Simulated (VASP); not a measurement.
# Al2GaN3 (R-3m) in VASP: a series of runs

Al2GaN3 is run at these levels: PBE; tasks: single point.

All numbers are computed with VASP 6.6.1; they aren't measurements. Logs are shortened: lines on timing, memory, paths and dates and some standing lists are left out, and cuts for length are marked.

### 1 The cell of the first run

The structure is trigonal, space group R-3m (No. 166). Conventional cell: a = 4.449 Å, b = 4.449 Å, c = 14.625 Å, α = 90.00°, β = 90.00°, γ = 120.00°. Within 2.5 Å of Al (site symmetry 3m) lie 3 N at 1.87 Å. Ga (site symmetry -3m) has 6 N at 2.76 Å and 6 Al at 2.79 Å within 3.6 Å. N (site symmetry 2/m) has 2 Al at 1.87 Å and 4 N at 2.22 Å within 2.5 Å.

### 2 Single point, PBE

File INCAR:

```
SYSTEM = Al2GaN3
PREC     = Accurate       ! precision mode
ENCUT    = 600            ! plane-wave cutoff, eV
EDIFF    = 1E-6           ! SCF threshold, eV
ISMEAR   = 0              ! smearing method
SIGMA    = 0.1            ! smearing width, eV
LREAL    = .False.        ! projectors in reciprocal space
LASPH    = .True.         ! aspherical terms in the spheres
NELM     = 120            ! most SCF steps
ALGO     = Normal         ! electronic algorithm
ISIF     = 2              ! what is computed and relaxed
LWAVE    = .False.        ! write WAVECAR
LCHARG   = .False.        ! write CHGCAR
GGA      = PE             ! functional
NBANDS   = 26             ! bands
GGA_COMPAT= .False.
```

File KPOINTS:

```
Automatic mesh
0
Gamma
  12 12 12
  0 0 0
```

File POSCAR:

```
Al2GaN3
1.0
    2.2242800651      1.2841886944      4.8750258052
   -2.2242800651      1.2841886944      4.8750258052
    0.0000000000     -2.5683773887      4.8750258052
Al Ga N
2 1 3
Direct
    0.7595075838      0.7595075838      0.7595075838
    0.2404924162      0.2404924162      0.2404924162
    0.5000000000      0.5000000000      0.5000000000
    0.5000000000      0.5000000000      0.0000000000
    0.0000000000      0.5000000000      0.5000000000
    0.5000000000      0.0000000000      0.5000000000
```

Potentials or basis: VASP PAW PBE potentials, release 64 (Al, Ga_d, N).

Command:

```console
$ cat potpaw_PBE.64/Al/POTCAR potpaw_PBE.64/Ga_d/POTCAR potpaw_PBE.64/N/POTCAR > POTCAR
$ mpirun -np 1 vasp_std > vasp.out
```

OUTCAR:

```text
SYSTEM = Al2GaN3
   PREC = Accurate
   ENCUT = 600
   EDIFF = 1E-6
   ISMEAR = 0
   LREAL = .False.
   LASPH = .True.
   NELM = 120
   ISIF = 2
   GGA = PE

 ion  position               nearest neighbor table
   1  0.760  0.760  0.760-   5 1.87   6 1.87   4 1.87   3 2.79   3 2.79   3 2.79   2 3.36   2 3.36
                             2 3.36
   2  0.240  0.240  0.240-   5 1.87   6 1.87   4 1.87   3 2.79   3 2.79   3 2.79   1 3.36   1 3.36
                             1 3.36
   3  0.500  0.500  0.500-   2 2.79   2 2.79   1 2.79   1 2.79   2 2.79   1 2.79
   4  0.500  0.500  0.000-   1 1.87   2 1.87
   5  0.000  0.500  0.500-   1 1.87   2 1.87
   6  0.500  0.000  0.500-   1 1.87   2 1.87

  LATTYP: Found a trigonal (rhomboedric) cell.
 ALAT       =     5.5102122475
 COS(alpha) =     0.6741090657

  Lattice vectors:

 A1 = (   2.2242800651,   1.2841886944,   4.8750258052)
 A2 = (  -2.2242800651,   1.2841886944,   4.8750258052)
 A3 = (   0.0000000000,  -2.5683773887,   4.8750258052)

Analysis of symmetry for initial positions (statically):
=====================================================================
 Subroutine PRICEL returns:
 Original cell was already a primitive cell.

 Routine SETGRP: Setting up the symmetry group for a
 trigonal (rhombohedral) supercell.

 Subroutine GETGRP returns: Found 12 space group operations
 (whereof 12 operations were pure point group operations)
 out of a pool of 12 trial point group operations.

The static configuration has the point symmetry D_3d.

Analysis of symmetry for dynamics (positions and initial velocities):
=====================================================================
 Subroutine PRICEL returns:
 Original cell was already a primitive cell.

 Routine SETGRP: Setting up the symmetry group for a
 trigonal (rhombohedral) supercell.

 Subroutine GETGRP returns: Found 12 space group operations
 (whereof 12 operations were pure point group operations)
 out of a pool of 12 trial point group operations.

The dynamic configuration has the point symmetry D_3d.

 Subroutine INISYM returns: Found 12 space group operations
 (whereof 12 operations are pure point group operations),
 and found     1 'primitive' translations

----------------------------------------------------------------------------------------

[... 100 lines left out ...]
   EDIFF  = 0.1E-05   stopping-criterion for ELM
   LREAL  =      F    real-space projection
   EDIFFG = 0.1E-04   stopping-criterion for IOM
   NSW    =      0    number of steps for IOM
   IBRION =     -1    ionic relax: 0-MD 1-quasi-New 2-CG
   NFREE  =      0    steps in history (QN), initial steepest desc. (CG)
   ISIF   =      2    stress and relaxation
   ISYM   =      2    0-nonsym 1-usesym 2-fastsym
   POTIM  = 0.5000    time-step for ionic-motion
   TEBEG  =    0.0;   TEEND  =   0.0 temperature during run
   PSTRESS=    0.0 pullay stress
   NELECT =      34.0000    total number of electrons
   NUPDOWN=      -1.0000    fix difference up-down
   EMIN   =  10.00;   EMAX   =-10.00  energy-range for DOS
   EFERMI =   0.00;   METHOD = LEGACY
   ISMEAR =     0;   SIGMA  =   0.10  broadening in eV -4-tet -1-fermi 0-gaus
   EFERMI_NEDOS =   21; number of points for ismear=-14 and -15
   IALGO  =     38    algorithm
   IMIX   =      4    mixing-type and parameters
     AMIX     =   0.40;   BMIX     =  1.00
     AMIX_MAG =   1.60;   BMIX_MAG =  1.00
  volume/ion in A,a.u.               =      13.93        93.97
  Fermi-wavevector in a.u.,A,eV,Ry     =   1.213162  2.292545 20.024555  1.471763
  Thomas-Fermi vector in A             =   2.348623
   LORBIT       =      0    0 simple, 1 ext, 2 COOP (PROOUT), +10 PAW based schemes
   GGA     = PE    functional components
   LHFCALC =     F    Hartree Fock is set to
   AEXX    =    0.0000 exact exchange contribution
   IVDW    =     0    specifies the selected vdW correction
   LEPSILON=     F    determine dielectric tensor
   LRPA    =     F    only Hartree local field effects (RPA)
 non-spin polarized calculation
 Gauss-broadening in eV      SIGMA  =   0.10
  energy-cutoff  :      600.00
  volume of cell :       83.55
 maximum number of plane-waves:      2816
 NGX is ok and might be reduce to    48
   NGX = 21   NGY = 21   NGZ = 21

 number of electron      34.0000002 magnetization

 Free energy of the ion-electron system (eV)
  ---------------------------------------------------
  ext. energy  EPLUGINS =         0.00000000
  ---------------------------------------------------
  free energy    TOTEN  =       -29.85566028 eV

  energy without entropy =      -29.84392315  energy(sigma->0) =      -29.84979172

 E-fermi :   4.7545     XC(G=0): -10.1070

 val. band max:        4.7525462400   @ k =  -0.2500  -0.4167   0.1667
 cond. band min:       4.7564954949   @ k =   0.5000   0.5000   0.1667
 fundamental gap:      0.0039492549
 Fermi energy:         4.7544705365

 k-point     1 :       0.0000    0.0000    0.0000
  band No.  band energies     occupation
      1     -12.1482      2.00000
      2     -10.1233      2.00000
      3     -10.1233      2.00000
      4     -10.0807      2.00000
      5     -10.0566      2.00000
      6     -10.0566      2.00000
[... 685 lines left out ...]
     25      12.3160      0.00000
     26      12.8317      0.00000

 [... further k-points ...]

------------------------ aborting loop because EDIFF is reached ----------------------------------------

  FORCE on cell =-STRESS in cart. coord.  units (eV):
  Direction    XX          YY          ZZ          XY          YZ          ZX
  --------------------------------------------------------------------------------------
  -------------------------------------------------------------------------------------
  Total       -0.0600412     -0.0600412     -0.0875309      0.0000000     -0.0000000      0.0000000
  in kB       -1.1513656     -1.1513656     -1.6785153      0.0000000     -0.0000000      0.0000000
  external PRESSURE =      -1.3270822 kB  Pullay stress =       0.0000000 kB

 VOLUME and BASIS-vectors are now :
 -----------------------------------------------------------------------------
  energy-cutoff  :      600.00
  volume of cell :       83.55
      direct lattice vectors                 reciprocal lattice vectors
     2.224280065  1.284188694  4.875025805     0.224791836  0.129783627  0.068375706
    -2.224280065  1.284188694  4.875025805    -0.224791836  0.129783627  0.068375706
     0.000000000 -2.568377389  4.875025805     0.000000000 -0.259567254  0.068375706

 POSITION                                       TOTAL-FORCE (eV/Angst)
 -----------------------------------------------------------------------------------
      0.00000      0.00000     11.10786        -0.000000      0.000000      0.007576
      0.00000      0.00000      3.51722        -0.000000     -0.000000     -0.007576
      0.00000      0.00000      7.31254        -0.000000     -0.000000      0.000000
      0.00000      1.28419      4.87503        -0.000000     -0.000000      0.000000
     -1.11214     -0.64209      4.87503         0.000000     -0.000000      0.000000
      1.11214     -0.64209      4.87503         0.000000     -0.000000      0.000000
 -----------------------------------------------------------------------------------
    total drift:                                0.000000      0.000000     -0.000000

  FREE ENERGIE OF THE ION-ELECTRON SYSTEM (eV)
  ---------------------------------------------------
  free  energy   TOTEN  =       -29.8556602814 eV

  energy  without entropy=      -29.8439231523  energy(sigma->0) =      -29.84979172
```

Run time: 25 min. Hardware: 1 thread of Oxide Virtual Turin-like, shared host; peak memory 0.63 GiB.

What came out:

* Free energy: -29.8557 eV
* Pressure: -0.1 GPa
* Largest force: 0.008 eV/Å
* Band gap on the k mesh: zero (bands 17 and 18 overlap by 3.33 eV)

Forces in eV/Å, atoms in the order of the input:
```
Al   0.000  0.000  0.008
Al   0.000  0.000 -0.008
Ga   0.000  0.000  0.000
N    0.000  0.000  0.000
N    0.000  0.000  0.000
N    0.000  0.000  0.000
```

(Part 1 of 2 ends here.)
